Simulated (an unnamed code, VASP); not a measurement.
CsCl in VASP and in the unnamed code

Contents of INCAR:

```
SYSTEM = CsCl
  PREC = Accurate
  ENCUT = 400
  EDIFF = 1E-8
  ISMEAR = -1
  SIGMA = 0.02
  LREAL = .False.
  LASPH = .True.
  NELM = 120
  ALGO = Normal
  ISIF = 2
  LWAVE = .False.
  LCHARG = .False.
  LEFG = .True.
  NBANDS = 15
  GGA_COMPAT = .False.
```

The input KPOINTS:

```
regular mesh
0
Gamma
  6 6 6
  0 0 0
```

Contents of POSCAR:

```
CsCl
1.0
    0.0000000000      3.5788410067      3.5788410067
    3.5788410067      0.0000000000      3.5788410067
    3.5788410067      3.5788410067      0.0000000000
Cs Cl
1 1
Direct
    0.0000000000      0.0000000000      0.0000000000
    0.5000000000      0.5000000000      0.5000000000
```

Input for the unnamed code:

```yaml
crystal:
  lattice:
    - [0.0, 3.5788410067, 3.5788410067]
    - [3.5788410067, 0.0, 3.5788410067]
    - [3.5788410067, 3.5788410067, 0.0]
  atoms:
    - { symbol: Cs, position: [0.0, 0.0, 0.0] }
    - { symbol: Cl, position: [0.5, 0.5, 0.5] }
kpoints:
  mp_grid: { grid: [6, 6, 6] }
scf:
  occupations: { method: fermi_dirac, width: 0.02 }
hamiltonian:
  xc: lda
  pseudopotentials: { kind: all_electron, datasets: crystal }
output:
  forces: true
  stress: true
  eigenvalues: true
  efg: { contact_densities: true }
```

Change from the starting cell: volume scaled by 1.06, crystal datasets.

Alike in both runs: task electric field gradients; functional LDA; k mesh 6 × 6 × 6; occupations fermi-dirac, width 0.02 eV; no spin polarisation.

|  | VASP | unnamed code |
| --- | --- | --- |
| version | VASP 6.6.1 | unnamed code |
| potentials or method | VASP PAW LDA potentials, release 64 (Cs_sv, Cl), cutoff 400 eV | all-electron PAW with datasets made for the crystal, scalar-relativistic |

|  | VASP | unnamed code | unnamed code less VASP |
| --- | --- | --- | --- |
| gap on the k mesh at the Fermi level (eV) | 4.33 | 4.33 | 0.000 |
| pressure (GPa) | -2.2 | -2.2 | -0.01 |

LDA's correlation is that of Perdew and Zunger in VASP and of Perdew and Wang (1992) in the unnamed code. The unnamed code ran all-electron here, and VASP with PAW potentials.

Neither program's run includes spin-orbit coupling.

Cost of the runs:

- unnamed code: 4.6 s of wall time on 1 thread of an Arm Neoverse V1, started by `dft run input.yaml --threads 1 --pin off --max-ram 3072MiB --backend cpu --events-out ev --progress --plain --runs-dir out`.

Each run was timed once on a shared host, so it is rough. A time includes anything else that the run computed. The unnamed code was a development build. These times show the scale of the cost.
